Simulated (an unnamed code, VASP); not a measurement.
**SiSe4 in VASP and in the unnamed code**

```xyz
5
Lattice="3.6583 -4.2769 0.0000 3.6583 4.2769 0.0000 0.0000 0.0000 3.4312" Properties=species:S:1:pos:R:3 pbc="T T T"
Si    0.0000    0.0000    0.0000
Se    5.5659    0.0000    1.7156
Se    1.7506    0.0000    1.7156
Se    3.6583   -1.8637    0.0000
Se    3.6583    1.8637    0.0000
```

Change from the starting cell: species swapped into the OsCl4 type (Cmmm, No. 65).

Alike in both runs: task relaxation of cell and atoms; functional PBE; k mesh 8 × 8 × 12; occupations gaussian, width 0.1 eV; no spin polarisation.

|  | VASP | unnamed code |
| --- | --- | --- |
| version | VASP 6.6.1 | unnamed code |
| potentials or method | VASP PAW PBE potentials, release 64 (Si, Se) | scalar-relativistic, plane waves, PAW |
| plane-wave cutoff (eV) | 600 | 420 |
| valence electrons in the cell | 28 | 68 |

```csv
,VASP,unnamed code,unnamed code less VASP
"gap on the k mesh at the Fermi level, each at its own relaxed structure (eV)",none,none,-
relaxed volume (Å³/atom),21.85,21.84,-0.004
relaxed length of the cell vector where the two differ most in proportion (Å),3.389,3.383,-0.0058
```

A gap of «none» marks a metal or a gap that the smearing closes. VASP's potentials hold 28 valence electrons a cell and the unnamed code's 68, so a difference there can come from the potentials and not from the codes.

How long it took:

- unnamed code: 193 s of wall time on 1 thread of an Intel Xeon at 2.7 GHz, started by `dft run input.yaml --threads 1 --pin off --max-ram 2560MiB --backend cpu --events-out ev --progress --plain --runs-dir out`.

Each run was timed once on a host shared with other jobs, which can slow it. The unnamed code's time covers its whole relaxation, of 6 steps. The unnamed code was a development build. These times show the scale of the cost.
